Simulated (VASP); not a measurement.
**PbO2: relaxation of cell and atoms with PBE**

Crystal: PbO2.

```
Pb O
1.0
     4.99496    0.00000    0.00000
     0.00000    4.99496    0.00000
     0.00000    0.00000    3.40900
Pb O
2 4
Direct
  0.00000 0.00000 0.00000
  0.50000 0.50000 0.50000
  0.30743 0.30743 0.00000
  0.19257 0.80743 0.50000
  0.80743 0.19257 0.50000
  0.69257 0.69257 0.00000
```

```yaml
Program: VASP 6.6.1
Task: relaxation of cell and atoms
Functional: PBE
Potentials_or_basis: VASP PAW PBE potentials, release 64 (Pb_d, O)
Cutoff: 600 eV
k_mesh: 4 × 4 × 6
Occupations: gaussian, width 0.1 eV
Spin: no spin polarisation
Dipole_correction: no
Further_INCAR_settings: ALGO = Normal; EDIFF = 1e-07; IBRION = 2; EDIFFG = -0.04; NSW = 60; ISIF = 3
```

The relaxed volume is 14.77 Å³/atom, the relaxed cell is a = 5.064 Å, b = 5.064 Å, c = 3.457 Å, α = 90.00°, β = 90.00°, γ = 90.00° and the space group after relaxing (to 0.1 Å) is P4_2/mnm (No. 136). The energy gained by relaxing is 10.6 meV/atom, the ionic steps are 5 and the pressure after relaxing is 0.1 GPa. The largest force after relaxing is 0.027 eV/Å and the band gap on the k mesh is 0.16 eV (least direct gap 0.51 eV).

Forces in eV/Å, atoms in the order of the input:
```
Pb   0.000  0.000  0.000
Pb   0.000  0.000  0.000
O    0.019  0.019  0.000
O   -0.019  0.019  0.000
O    0.019 -0.019  0.000
O   -0.019 -0.019  0.000
```

Stress tensor (GPa, compression positive):
```
 0.28  0.00  0.00
 0.00  0.28  0.00
 0.00  0.00 -0.20
```

Step by step:
```tsv
step	energy change (eV)	largest force (eV/Å)	pressure (GPa)	volume (Å³)
1	0.0000	0.0517	5.81	85.05
2	-0.0262	0.1409	-3.69	91.53
3	-0.0625	0.0670	0.04	88.62
4	-0.0624	0.0649	0.15	88.54
5	-0.0637	0.0267	0.12	88.65
```

Final structure:
```
Pb O
1.0
     5.06414    0.00000    0.00000
     0.00000    5.06414    0.00000
     0.00000    0.00000    3.45674
Pb O
2 4
Direct
  0.00000 0.00000 0.00000
  0.50000 0.50000 0.50000
  0.30763 0.30763 0.00000
  0.19237 0.80763 0.50000
  0.80763 0.19237 0.50000
  0.69237 0.69237 0.00000
```

Levels at points of the mesh, in eV from the valence-band top:
```tsv
k point	band 22	band 23	band 24	band 25	band 26	band 27	band 28	band 29	band 30	band 31
(0.00, 0.00, 0.00)	-0.69	-0.58	-0.58	-0.48	-0.48	0.16	3.93	5.79	5.79	9.68
(0.50, 0.00, 0.00)	-1.20	-0.60	-0.60	-0.28	-0.28	2.16	2.16	6.38	6.38	9.48
(0.50, 0.50, 0.00)	-1.40	-0.63	-0.63	-0.38	-0.38	2.54	2.54	6.58	6.58	9.84
(0.00, 0.00, 0.50)	-1.89	-0.95	-0.95	-0.66	-0.66	3.45	3.45	8.69	8.69	9.46
(0.50, 0.00, 0.50)	-0.95	-0.64	-0.64	-0.19	-0.19	3.74	3.74	7.12	7.12	9.68
(0.50, 0.50, 0.50)	-1.81	-0.55	-0.55	-0.41	-0.41	2.59	2.59	8.21	8.21	9.51
```

Wall time 6.5 min on 1 thread of Intel Xeon 8259CL, on a shared host, peak memory 0.25 GiB.

Caveat: spin-orbit coupling is left out, which moves the levels of the heavy elements. A k mesh can miss the band edges.
